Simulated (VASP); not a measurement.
# Sc5S (P4) in VASP: single point with PBE

Aim: the single point of Sc5S with PBE.

Everything below comes from runs of VASP 6.6.1. Logs are shortened: lines on timing, memory, paths and dates and some standing lists are left out, and cuts for length are marked.

## Step 1: The cell of the first run

The structure is tetragonal, space group P4 (No. 75). The conventional cell has a = 6.279 Å, b = 6.279 Å, c = 4.700 Å, α = 90.00°, β = 90.00°, γ = 90.00°. Within 3.1 Å of Sc (site symmetry 4) lie 2 S at 2.35 Å. Within 3.6 Å of Sc (site symmetry 1) lie 1 S at 2.48 Å and 7 Sc at 2.99 to 3.51 Å. S (site symmetry 4) has 6 Sc at 2.35 to 2.48 Å within 3.1 Å.

The cell was generated, and may not be a known phase.

## Step 2: Single point, PBE

INCAR reads:

```
PREC     = Accurate       # precision mode
ENCUT    = 500            # plane-wave cutoff, eV
EDIFF    = 1E-6           # SCF threshold, eV
ISMEAR   = 0              # smearing method
SIGMA    = 0.2            # smearing width, eV
LREAL    = F              # projectors in reciprocal space
LASPH    = T              # aspherical terms in the spheres
NELM     = 120            # most SCF steps
ALGO     = Normal         # electronic algorithm
ISIF     = 2              # what is computed and relaxed
LWAVE    = F              # write WAVECAR
LCHARG   = F              # write CHGCAR
GGA      = PE             # functional
NBANDS   = 40             # bands
GGA_COMPAT= F
```

KPOINTS reads:

```
regular mesh
0
Gamma
  3 3 3
```

POSCAR reads:

```
Sc5S
1.0
    6.2790858332      0.0000000000      0.0000000000
    0.0000000000      6.2790858332      0.0000000000
    0.0000000000      0.0000000000      4.7003003279
Sc S
5 1
Direct
    0.0000000000      0.0000000000     -0.0208801281
    0.8155894888      0.6499881566      0.4780198690
    0.1844105112      0.3500118434      0.4780198690
    0.3500118434      0.8155894888      0.4780198690
    0.6499881566      0.1844105112      0.4780198690
    0.0000000000      0.0000000000      0.4791526020
```

Potentials or basis: VASP PAW PBE potentials, release 64 (Sc_sv, S).

Started as:

```console
cat potpaw_PBE.64/Sc_sv/POTCAR potpaw_PBE.64/S/POTCAR > POTCAR
mpirun -np 1 vasp_std > vasp.out
```

OUTCAR:

```text
PREC = Accurate
   ENCUT = 500
   EDIFF = 1E-6
   ISMEAR = 0
   LREAL = F
   LASPH = T
   NELM = 120
   ISIF = 2
   GGA = PE

 ion  position               nearest neighbor table
   1  0.000  0.000  0.979-   6 2.35   6 2.35   3 3.42   4 3.42   5 3.42   2 3.42   2 3.42   3 3.42
                             4 3.42   5 3.42
   2  0.816  0.650  0.478-   6 2.48   3 2.99   5 3.10   4 3.10   1 3.42   1 3.42
   3  0.184  0.350  0.478-   6 2.48   2 2.99   5 3.10   4 3.10   1 3.42   1 3.42
   4  0.350  0.816  0.478-   6 2.48   5 2.99   2 3.10   3 3.10   1 3.42   1 3.42
   5  0.650  0.184  0.478-   6 2.48   4 2.99   2 3.10   3 3.10   1 3.42   1 3.42
   6  0.000  0.000  0.479-   1 2.35   1 2.35   3 2.48   4 2.48   5 2.48   2 2.48

  LATTYP: Found a simple tetragonal cell.
 ALAT       =     6.2790858332
 C/A-ratio  =     0.7485644332

  Lattice vectors:

 A1 = (   6.2790858332,   0.0000000000,   0.0000000000)
 A2 = (   0.0000000000,   6.2790858332,   0.0000000000)
 A3 = (   0.0000000000,   0.0000000000,   4.7003003279)

Analysis of symmetry for initial positions (statically):
=====================================================================
 Subroutine PRICEL returns:
 Original cell was already a primitive cell.

 Routine SETGRP: Setting up the symmetry group for a
 simple tetragonal supercell.

 Subroutine GETGRP returns: Found  4 space group operations
 (whereof  4 operations were pure point group operations)
 out of a pool of 16 trial point group operations.

The static configuration has the point symmetry     .

Analysis of symmetry for dynamics (positions and initial velocities):
=====================================================================
 Subroutine PRICEL returns:
 Original cell was already a primitive cell.

 Routine SETGRP: Setting up the symmetry group for a
 simple tetragonal supercell.

 Subroutine GETGRP returns: Found  4 space group operations
 (whereof  4 operations were pure point group operations)
 out of a pool of 16 trial point group operations.

The dynamic configuration has the point symmetry     .

 Subroutine INISYM returns: Found  4 space group operations
 (whereof  4 operations are pure point group operations),
 and found     1 'primitive' translations

----------------------------------------------------------------------------------------

                                     Primitive cell

  volume of cell :     185.3184

  direct lattice vectors                    reciprocal lattice vectors
     6.279085833  0.000000000  0.000000000     0.159258852  0.000000000  0.000000000
     0.000000000  6.279085833  0.000000000     0.000000000  0.159258852  0.000000000
     0.000000000  0.000000000  4.700300328     0.000000000  0.000000000  0.212752363

  length of vectors
     6.279085833  6.279085833  4.700300328     0.159258852  0.159258852  0.212752363

  position of ions in fractional coordinates (direct lattice)
     0.000000000  0.000000000  0.979119872
     0.815589489  0.649988157  0.478019869
     0.184410511  0.350011843  0.478019869
     0.350011843  0.815589489  0.478019869
     0.649988157  0.184410511  0.478019869
     0.000000000  0.000000000  0.479152602

  ion indices of the primitive-cell ions
   primitive index   ion index
                 1           1
                 2           2
                 3           3
                 4           4
                 5           5
                 6           6

----------------------------------------------------------------------------------------

 KPOINTS: regular mesh

Automatic generation of k-mesh.
 Grid dimensions read from file:
 generate k-points for:    3    3    3

 Generating k-lattice:

  Cartesian coordinates                     Fractional coordinates (reciprocal lattice)
     0.053086284  0.000000000  0.000000000     0.333333333  0.000000000  0.000000000
     0.000000000  0.053086284  0.000000000     0.000000000  0.333333333  0.000000000
     0.000000000  0.000000000  0.070917454     0.000000000  0.000000000  0.333333333

  Length of vectors
     0.053086284  0.053086284  0.070917454

  Shift w.r.t. Gamma in fractional coordinates (k-lattice)
     0.000000000  0.000000000  0.000000000

 Subroutine IBZKPT returns following result:
 ===========================================

 Found      6 irreducible k-points:

 Following reciprocal coordinates:
            Coordinates               Weight
  0.000000  0.000000  0.000000      1.000000
  0.333333  0.000000  0.000000      4.000000
  0.333333  0.333333  0.000000      4.000000
  0.000000  0.000000  0.333333      2.000000
  0.333333  0.000000  0.333333      8.000000
  0.333333  0.333333  0.333333      8.000000
   k-points           NKPTS =      6   k-points in BZ     NKDIM =      6   number of bands    NBANDS=     40
   number of dos      NEDOS =    301   number of ions     NIONS =      6
   total plane-waves  NPLWV =  82944
   dimension x,y,z NGX =    48 NGY =   48 NGZ =   36
   dimension x,y,z NGXF=    96 NGYF=   96 NGZF=   72
   ions per type =               5   1
   NGX,Y,Z   is equivalent  to a cutoff of  12.71, 12.71, 12.73 a.u.
   NGXF,Y,Z  is equivalent  to a cutoff of  25.42, 25.42, 25.47 a.u.
 SYSTEM =  unknown system
   PREC   = accura    normal or accurate (medium, high low for compatibility)
   ISTART =      0    job   : 0-new  1-cont  2-samecut
   ICHARG =      2    charge: 1-file 2-atom 10-const
   ISPIN  =      1    spin polarized calculation?
   LNONCOLLINEAR =      F non collinear calculations
   LSORBIT =      F    spin-orbit coupling
   LASPH  =      T    aspherical Exc in radial PAW
   ENCUT  =  500.0 eV  36.75 Ry    6.06 a.u.  11.45 11.45  8.57*2*pi/ulx,y,z
   NELM   =    120;   NELMIN=  2; NELMDL= -5     # of ELM steps
   EDIFF  = 0.1E-05   stopping-criterion for ELM
   LREAL  =      F    real-space projection
   EDIFFG = 0.1E-04   stopping-criterion for IOM
   NSW    =      0    number of steps for IOM
   IBRION =     -1    ionic relax: 0-MD 1-quasi-New 2-CG
   NFREE  =      0    steps in history (QN), initial steepest desc. (CG)
   ISIF   =      2    stress and relaxation
   ISYM   =      2    0-nonsym 1-usesym 2-fastsym
   POTIM  = 0.5000    time-step for ionic-motion
   TEBEG  =    0.0;   TEEND  =   0.0 temperature during run
   PSTRESS=    0.0 pullay stress
   NELECT =      61.0000    total number of electrons
   NUPDOWN=      -1.0000    fix difference up-down
   EMIN   =  10.00;   EMAX   =-10.00  energy-range for DOS
   EFERMI =   0.00;   METHOD = LEGACY
   ISMEAR =     0;   SIGMA  =   0.20  broadening in eV -4-tet -1-fermi 0-gaus
   EFERMI_NEDOS =   21; number of points for ismear=-14 and -15
   IALGO  =     38    algorithm
   IMIX   =      4    mixing-type and parameters
     AMIX     =   0.40;   BMIX     =  1.00
     AMIX_MAG =   1.60;   BMIX_MAG =  1.00
  volume/ion in A,a.u.               =      30.89       208.43
  Fermi-wavevector in a.u.,A,eV,Ry     =   1.130347  2.136047 17.383965  1.277685
  Thomas-Fermi vector in A             =   2.267044
   LORBIT       =      0    0 simple, 1 ext, 2 COOP (PROOUT), +10 PAW based schemes
   GGA     = PE    functional components
   LHFCALC =     F    Hartree Fock is set to
   AEXX    =    0.0000 exact exchange contribution
   IVDW    =     0    specifies the selected vdW correction
   LEPSILON=     F    determine dielectric tensor
   LRPA    =     F    only Hartree local field effects (RPA)
 non-spin polarized calculation
 Gauss-broadening in eV      SIGMA  =   0.20
  energy-cutoff  :      500.00
  volume of cell :      185.32
 maximum number of plane-waves:      4725
 NGX is ok and might be reduce to    48

 number of electron      61.0000012 magnetization

 Free energy of the ion-electron system (eV)
  ---------------------------------------------------
  ext. energy  EPLUGINS =         0.00000000
  ---------------------------------------------------
  free energy    TOTEN  =       -34.11174658 eV

  energy without entropy =      -33.93190857  energy(sigma->0) =      -34.02182757

 E-fermi :   2.3691     XC(G=0):  -8.5623

 val. band max:        2.3240800265   @ k =   0.0000   0.0000   0.0000
 cond. band min:       2.4583977962   @ k =   0.0000   0.0000   0.3333
 fundamental gap:      0.1343177697
 Fermi energy:         2.3691190584

 k-point     1 :       0.0000    0.0000    0.0000
  band No.  band energies     occupation
      1     -47.4243      2.00000
      2     -47.3795      2.00000
      3     -47.3736      2.00000
      4     -47.3736      2.00000
      5     -47.1816      2.00000
      6     -26.1980      2.00000
[... 32 lines left out ...]
     39       4.2231      0.00000
     40       4.2629      0.00000

 k-point     2 :       0.3333    0.0000    0.0000
  band No.  band energies     occupation
      1     -47.4162      2.00000
      2     -47.3953      2.00000
      3     -47.3734      2.00000
      4     -47.3663      2.00000
      5     -47.1815      2.00000
      6     -26.1862      2.00000
[... 32 lines left out ...]
     39       3.8839      0.00000
     40       4.0646      0.00000

 k-point     3 :       0.3333    0.3333    0.0000
  band No.  band energies     occupation
      1     -47.4096      2.00000
      2     -47.3977      2.00000
      3     -47.3814      2.00000
      4     -47.3626      2.00000
      5     -47.1814      2.00000
      6     -26.1767      2.00000
[... 32 lines left out ...]
     39       3.9274      0.00000
     40       4.2107      0.00000

 k-point     4 :       0.0000    0.0000    0.3333
  band No.  band energies     occupation
      1     -47.4237      2.00000
      2     -47.3794      2.00000
      3     -47.3736      2.00000
      4     -47.3736      2.00000
      5     -47.1817      2.00000
      6     -26.1943      2.00000
[... 32 lines left out ...]
     39       4.1020      0.00000
     40       4.2971      0.00000

 k-point     5 :       0.3333    0.0000    0.3333
  band No.  band energies     occupation
      1     -47.4158      2.00000
      2     -47.3951      2.00000
      3     -47.3732      2.00000
      4     -47.3662      2.00000
      5     -47.1816      2.00000
      6     -26.1878      2.00000
[... 32 lines left out ...]
     39       3.9857      0.00000
     40       4.1313      0.00000

 k-point     6 :       0.3333    0.3333    0.3333
  band No.  band energies     occupation
      1     -47.4094      2.00000
      2     -47.3976      2.00000
      3     -47.3813      2.00000
      4     -47.3621      2.00000
      5     -47.1816      2.00000
      6     -26.1815      2.00000
[... 32 lines left out ...]
     39       4.0973      0.00000
     40       4.2368      0.00000

------------------------ aborting loop because EDIFF is reached ----------------------------------------

  FORCE on cell =-STRESS in cart. coord.  units (eV):
  Direction    XX          YY          ZZ          XY          YZ          ZX
  --------------------------------------------------------------------------------------
  -------------------------------------------------------------------------------------
  Total        0.1371631      0.1371631     -0.0106629     -0.0000008      0.0000000      0.0000000
  in kB        1.1858492      1.1858492     -0.0921863     -0.0000069      0.0000000      0.0000000
  external PRESSURE =       0.7598374 kB  Pullay stress =       0.0000000 kB

 VOLUME and BASIS-vectors are now :
 -----------------------------------------------------------------------------
  energy-cutoff  :      500.00
  volume of cell :      185.32
      direct lattice vectors                 reciprocal lattice vectors
     6.279085833  0.000000000  0.000000000     0.159258852  0.000000000  0.000000000
     0.000000000  6.279085833  0.000000000     0.000000000  0.159258852  0.000000000
     0.000000000  0.000000000  4.700300328     0.000000000  0.000000000  0.212752363

 POSITION                                       TOTAL-FORCE (eV/Angst)
 -----------------------------------------------------------------------------------
      0.00000      0.00000      4.60216         0.000000      0.000000     -0.006540
      5.12116      4.08133      2.24684        -0.009258      0.004701      0.001033
      1.15793      2.19775      2.24684         0.009258     -0.004701      0.001033
      2.19775      5.12116      2.24684        -0.004701     -0.009258      0.001033
      4.08133      1.15793      2.24684         0.004701      0.009258      0.001033
      0.00000      0.00000      2.25216         0.000000      0.000000      0.002406
 -----------------------------------------------------------------------------------
    total drift:                                0.000000     -0.000000      0.000354

  FREE ENERGIE OF THE ION-ELECTRON SYSTEM (eV)
  ---------------------------------------------------
  free  energy   TOTEN  =       -34.1117465803 eV

  energy  without entropy=      -33.9319085662  energy(sigma->0) =      -34.02182757
```

Wall time 62 s (1 thread of Intel Xeon 8481C, shared host); peak memory 0.27 GiB.

Results:

```yaml
Free_energy: -34.1117 eV
Pressure: 0.1 GPa
Largest_force: 0.010 eV/Å
Band_gap_on_the_k_mesh: zero (an odd number of electrons rules out a gap without spin polarisation)
```

Forces in eV/Å, atoms in the order of the input:
```
Sc   0.000  0.000 -0.007
Sc  -0.009  0.005  0.001
Sc   0.009 -0.005  0.001
Sc  -0.005 -0.009  0.001
Sc   0.005  0.009  0.001
S    0.000  0.000  0.002
```

Levels at points of the mesh, in eV from the Fermi level:
| k point | band 29 | band 30 | band 31 | band 32 | band 33 | band 34 |
| --- | --- | --- | --- | --- | --- | --- |
| (0.00, 0.00, 0.00) | -0.33 | -0.06 | -0.06 | -0.05 | 0.42 | 0.45 |

Caveat: the k points lie up to 0.45 Å⁻¹ apart, too coarse for converged energies and pressures of a metal.

The gap in the log of VASP goes by the Fermi energy; the results here count the filled bands.